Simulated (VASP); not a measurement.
# Si16B (a cell with a defect) in VASP: single point with PBE+D3(BJ)

Aim: the single point of Si16B (a cell with a defect) with PBE+D3(BJ).

All numbers are computed with VASP 6.6.1; they aren't measurements. Logs are shortened: lines on timing, memory, paths and dates and some standing lists are left out, and cuts for length are marked.

### 1 The cell of the first run

The cell holds a defect, 17 atoms: a = 7.679 Å, b = 7.679 Å, c = 7.679 Å, α = 60.00°, β = 60.00°, γ = 60.00°.

### 2 Single point, PBE+D3(BJ), collinear spin

INCAR reads:

```
PREC     = Accurate       # precision mode
ENCUT    = 420            # plane-wave cutoff, eV
EDIFF    = 1E-6           # SCF threshold, eV
ISMEAR   = -1             # smearing method
SIGMA    = 0.05           # smearing width, eV
LREAL    = F              # projectors in reciprocal space
LASPH    = T              # aspherical terms in the spheres
NELM     = 200            # most SCF steps
ALGO     = Normal         # electronic algorithm
ISIF     = 2              # what is computed and relaxed
LWAVE    = F              # write WAVECAR
LCHARG   = F              # write CHGCAR
ISPIN    = 2              # spin polarisation
MAGMOM   = 0 0 0 0 0 0 0 0 0 0 0 0 0 0 0 0 1 # initial moments
LORBIT   = 11             # projections on sites
GGA      = PE             # functional
IVDW     = 12             # dispersion correction
NBANDS   = 52             # bands
GGA_COMPAT= F
```

KPOINTS reads:

```
regular mesh
0
Gamma
  2 2 2
```

POSCAR reads:

```
Si16B
1.0
    0.0000000000      5.4300000000      5.4300000000
    5.4300000000      0.0000000000      5.4300000000
    5.4300000000      5.4300000000      0.0000000000
Si B
16 1
Direct
    0.0562707182      0.0283885820     -0.0757550645
    0.1146593002      0.2970902394     -0.0238674033
   -0.0094935543     -0.0604511971      0.4853314917
    0.1086187845      0.1011049724      0.5694290976
   -0.0616758748      0.7016022099     -0.0845303867
    0.1506721915      0.6490699816      0.1037476980
    0.0579834254      0.4684069982      0.4862523020
    0.1979558011      0.5913812155      0.6076979742
    0.4040883978      0.0419337017      0.1129281768
    0.6813904236      0.1275046041      0.2088305709
    0.4615377532     -0.0661418048      0.5529742173
    0.5711878453      0.0910220994      0.7345027624
    0.4874493554      0.4642817680      0.0838766114
    0.5825966851      0.6344014733      0.1873296501
    0.5353314917      0.4665101289      0.5466022099
    0.7007550645      0.5783057090      0.7002762431
    0.9297697974      1.1607826888      0.2401749540
```

Potentials or basis: VASP PAW PBE potentials, release 64 (Si, B).

Started as:

```bash
$ cat potpaw_PBE.64/Si/POTCAR potpaw_PBE.64/B/POTCAR > POTCAR
$ mpirun -np 1 vasp_std > vasp.out
```

OUTCAR:

```text
PREC = Accurate
   ENCUT = 420
   EDIFF = 1E-6
   ISMEAR = -1
   LREAL = F
   LASPH = T
   NELM = 200
   ISIF = 2
   ISPIN = 2
   LORBIT = 11
   GGA = PE
   IVDW = 12
 IVDW          = 12

 ion  position               nearest neighbor table
   1  0.056  0.028  0.924-   4 2.35   6 2.40   2 2.56  10 2.61  17 2.64  11 3.05   5 3.10
   2  0.115  0.297  0.976-  17 1.93   9 2.41   1 2.56   5 2.58   8 2.60  12 3.02
   3  0.991  0.940  0.485-  17 1.88   4 2.30   8 2.30  12 2.78   5 2.79
   4  0.109  0.101  0.569-   3 2.30  11 2.31   1 2.35   7 2.42
   5  0.938  0.702  0.915-   8 2.42   6 2.46   2 2.58  14 2.59   3 2.79   1 3.10
   6  0.151  0.649  0.104-  13 2.21   1 2.40   7 2.43   5 2.46
   7  0.058  0.468  0.486-  16 2.35   8 2.41   4 2.42   6 2.43
   8  0.198  0.591  0.608-  15 2.15   3 2.30   7 2.41   5 2.42   2 2.60  14 3.10
   9  0.404  0.042  0.113-   2 2.41  12 2.43  14 2.59  10 2.99
  10  0.681  0.128  0.209-  17 2.18  13 2.22  11 2.48   1 2.61   9 2.99
  11  0.462  0.934  0.553-   4 2.31  16 2.47  10 2.48  12 2.83   1 3.05
  12  0.571  0.091  0.735-   9 2.43  15 2.43   3 2.78  11 2.83   2 3.02
  13  0.487  0.464  0.084-   6 2.21  10 2.22  14 2.33  16 2.48
  14  0.583  0.634  0.187-  15 2.31  13 2.33   9 2.59   5 2.59   8 3.10
  15  0.535  0.467  0.547-   8 2.15  14 2.31  12 2.43  16 2.71
  16  0.701  0.578  0.700-   7 2.35  11 2.47  13 2.48  15 2.71
  17  0.930  0.161  0.240-   3 1.88   2 1.93  10 2.18   1 2.64

  LATTYP: Found a face centered cubic cell.
 ALAT       =    10.8600000000

  Lattice vectors:

 A1 = (   0.0000000000,   5.4300000000,   5.4300000000)
 A2 = (   5.4300000000,   0.0000000000,   5.4300000000)
 A3 = (   5.4300000000,   5.4300000000,   0.0000000000)

Analysis of symmetry for initial positions (statically):
=====================================================================
 Subroutine PRICEL returns:
 Original cell was already a primitive cell.

 Routine SETGRP: Setting up the symmetry group for a
 face centered cubic supercell.

 Subroutine GETGRP returns: Found  1 space group operations
 (whereof  1 operations were pure point group operations)
 out of a pool of 48 trial point group operations.

The static configuration has the point symmetry C_1 .

Analysis of symmetry for dynamics (positions and initial velocities):
=====================================================================
 Subroutine PRICEL returns:
 Original cell was already a primitive cell.

 Routine SETGRP: Setting up the symmetry group for a
 face centered cubic supercell.

 Subroutine GETGRP returns: Found  1 space group operations
 (whereof  1 operations were pure point group operations)
 out of a pool of 48 trial point group operations.

The dynamic configuration has the point symmetry C_1 .

Analysis of structural, dynamic, and magnetic symmetry:
[... 175 lines left out ...]

 val. band max:        6.1310742939   @ k =   0.0000   0.0000   0.0000
 cond. band min:       6.2070696204   @ k =   0.5000   0.0000   0.0000
 fundamental gap:      0.0759953265
 Fermi energy:         6.1672990325

 spin component 1

 k-point     1 :       0.0000    0.0000    0.0000
  band No.  band energies     occupation
      1      -6.2589      1.00000
      2      -4.0161      1.00000
      3      -3.8890      1.00000
      4      -3.6596      1.00000
      5      -3.2618      1.00000
      6      -2.7144      1.00000
[... 373 lines left out ...]
     44       9.3647      0.00000
     45       9.5361      0.00000
 Fermi energy:         6.1672990325

 spin component 2

 k-point     1 :       0.0000    0.0000    0.0000
  band No.  band energies     occupation
      1      -6.2589      1.00000
      2      -4.0161      1.00000
      3      -3.8890      1.00000
      4      -3.6597      1.00000
      5      -3.2618      1.00000
      6      -2.7144      1.00000
[... 373 lines left out ...]
     44       9.3647      0.00000
     45       9.5361      0.00000
 [bands above 45 left out]

------------------------ aborting loop because EDIFF is reached ----------------------------------------

 Edisp (eV)   -5.57271

 E8    (eV) :    -2.2857

  FORCE on cell =-STRESS in cart. coord.  units (eV):
  Direction    XX          YY          ZZ          XY          YZ          ZX
  --------------------------------------------------------------------------------------
  -------------------------------------------------------------------------------------
  Total      -4.36445     2.11167    -3.19479    -5.28842     0.41407    -3.28772
  in kB     -21.83790    10.56591   -15.98540   -26.46107     2.07182   -16.45038
  external pressure =       -9.09 kB  Pullay stress =        0.00 kB

 VOLUME and BASIS-vectors are now :
 -----------------------------------------------------------------------------
  energy-cutoff  :      420.00
  volume of cell :      320.21
      direct lattice vectors                 reciprocal lattice vectors
     0.000000000  5.430000000  5.430000000    -0.092081031  0.092081031  0.092081031
     5.430000000  0.000000000  5.430000000     0.092081031 -0.092081031  0.092081031
     5.430000000  5.430000000  0.000000000     0.092081031  0.092081031 -0.092081031

 POSITION                                       TOTAL-FORCE (eV/Angst)
 -----------------------------------------------------------------------------------
      5.17280      5.32420      0.45970         1.337540      0.667715     -0.555196
      6.91360      5.92300      2.23580        -0.421355     -0.013392      0.188616
      7.73710      8.01380     10.48020         1.017731      0.377592     -0.820124
      3.64100      3.68180      1.13880         0.486539      0.107702      0.567688
      8.78070     10.06610      8.90480         0.275917      0.273385     -0.659611
      4.08780      1.38150      4.34260         0.943500     -1.103243     -0.784469
[... 9 lines left out ...]
      6.94270      7.60760      6.94530         0.293260     -1.278555     -1.014668
      2.17720      6.35280      5.92170        -0.381879     -2.132548     -0.839549
 -----------------------------------------------------------------------------------
    total drift:                               -0.000007     -0.000011     -0.000095

  FREE ENERGIE OF THE ION-ELECTRON SYSTEM (eV)
  ---------------------------------------------------
  free  energy   TOTEN  =       -89.4746458517 eV

  energy  without entropy=      -89.4284718547  energy(sigma->0) =      -89.45155885

 total charge

# of ion       s       p       d       tot
------------------------------------------
    1        0.795   0.793   0.000   1.588
    2        0.790   0.859   0.000   1.648
    3        0.786   0.904   0.000   1.690
    4        0.780   0.890   0.000   1.671
    5        0.828   0.760   0.000   1.588
    6        0.761   0.903   0.000   1.664
[... 9 lines left out ...]
   16        0.782   0.818   0.000   1.600
   17        0.765   1.053   0.000   1.818
--------------------------------------------------
tot         13.347  14.597   0.000  27.944

 magnetization (x)

# of ion       s       p       d       tot
------------------------------------------
    1        0.000  -0.000   0.000   0.000
    2       -0.000  -0.000   0.000  -0.000
    3       -0.000  -0.000   0.000  -0.000
    4        0.000  -0.000   0.000   0.000
    5       -0.000  -0.000   0.000  -0.000
    6       -0.000  -0.000   0.000  -0.000
[... 9 lines left out ...]
   16       -0.000  -0.000   0.000  -0.000
   17       -0.000   0.000   0.000   0.000
--------------------------------------------------
tot         -0.000   0.000   0.000  -0.000
```

OSZICAR:

```text
N       E                     dE             d eps       ncg     rms          rms(c)
DAV:   1     0.123364476770E+03    0.12336E+03   -0.22188E+04  1664   0.898E+02
DAV:   2    -0.744060745182E+02   -0.19777E+03   -0.18533E+03  2012   0.149E+02
DAV:   3    -0.861122204239E+02   -0.11706E+02   -0.11379E+02  2144   0.318E+01
DAV:   4    -0.863445734152E+02   -0.23235E+00   -0.23137E+00  2088   0.546E+00
DAV:   5    -0.863500255200E+02   -0.54521E-02   -0.54471E-02  2128   0.782E-01    0.137E+01
DAV:   6    -0.841444618468E+02    0.22056E+01   -0.65210E+00  2416   0.954E+00    0.794E+00
DAV:   7    -0.839609677683E+02    0.18349E+00   -0.22291E+00  1848   0.458E+00    0.423E+00
DAV:   8    -0.839062705076E+02    0.54697E-01   -0.40342E-01  2072   0.193E+00    0.108E+00
DAV:   9    -0.839003478834E+02    0.59226E-02   -0.49023E-02  2160   0.834E-01    0.559E-01
DAV:  10    -0.839016381830E+02   -0.12903E-02   -0.88212E-03  2008   0.299E-01    0.287E-01
DAV:  11    -0.839017528809E+02   -0.11470E-03   -0.16548E-03  2032   0.140E-01    0.123E-01
DAV:  12    -0.839018947535E+02   -0.14187E-03   -0.46500E-04  1928   0.760E-02    0.477E-02
DAV:  13    -0.839019263299E+02   -0.31576E-04   -0.60157E-05  1960   0.314E-02    0.220E-02
DAV:  14    -0.839019343065E+02   -0.79767E-05   -0.11029E-05  1944   0.143E-02    0.828E-03
DAV:  15    -0.839019355670E+02   -0.12605E-05   -0.19903E-06  1488   0.529E-03    0.319E-03
DAV:  16    -0.839019358153E+02   -0.24825E-06   -0.40087E-07  1024   0.234E-03
   1 F= -.89474646E+02 E0= -.89451559E+02  d E =-.461740E-01  mag=    -0.0000
```

stdout:

```text
POSCAR found type information on POSCAR SiB
 POSCAR found :  2 types and      17 ions
 scaLAPACK will be used
 -----------------------------------------------------------------------------
|                                                                             |
|                                                                             |
|     You have a (more or less) 'large supercell' and for larger cells it     |
|     might be more efficient to use real-space projection operators.         |
|     Therefore, try LREAL= Auto in the INCAR file.                           |
|     Mind: For very accurate calculation, you might also keep the            |
|     reciprocal projection scheme (i.e. LREAL=.FALSE.).                      |
|                                                                             |
 -----------------------------------------------------------------------------

 LDA part: xc-table for (Slater+PW92), standard interpolation
 POSCAR, INCAR and KPOINTS ok, starting setup
 FFT: planning ... GRIDC
 FFT: planning ... GRID_SOFT
 FFT: planning ... GRID
 WAVECAR not read
 entering main loop
```

Wall time 4.9 min (1 thread of Intel Xeon 8481C, shared host); peak memory 0.57 GiB.

Results:

```
Free energy                                           : -89.4746 eV
Pressure                                              : -0.9 GPa
Largest force                                         : 2.905 eV/Å
Net moment                                            : 0.00 μB per cell
Valence electrons inside the program's atomic spheres : Si 1.59, 1.65, 1.69, 1.67, 1.66, 1.63, 1.70, 1.57, 1.58, 1.55, 1.72, 1.61, 1.60 (each value once); B 1.82
Dispersion energy per atom                            : -0.328 eV
```

Forces on the atoms (eV/Å):
```
Si   1.338  0.668 -0.555
Si  -0.421 -0.013  0.189
Si   1.018  0.378 -0.820
Si   0.487  0.108  0.568
Si   0.276  0.273 -0.660
Si   0.944 -1.103 -0.784
Si  -0.187 -0.382  0.325
Si   0.447 -1.427 -1.894
Si  -0.528  0.528  0.222
Si  -0.738  1.392 -0.570
Si  -0.262  1.185  1.582
Si  -0.649 -0.105  0.220
Si  -0.720 -0.264  1.764
Si   0.044 -0.285  1.056
Si  -0.959  2.459  1.212
Si   0.293 -1.279 -1.015
B   -0.382 -2.133 -0.840
```

Caveat: the k points lie up to 0.50 Å⁻¹ apart; the atoms stand as in a frame of molecular dynamics.
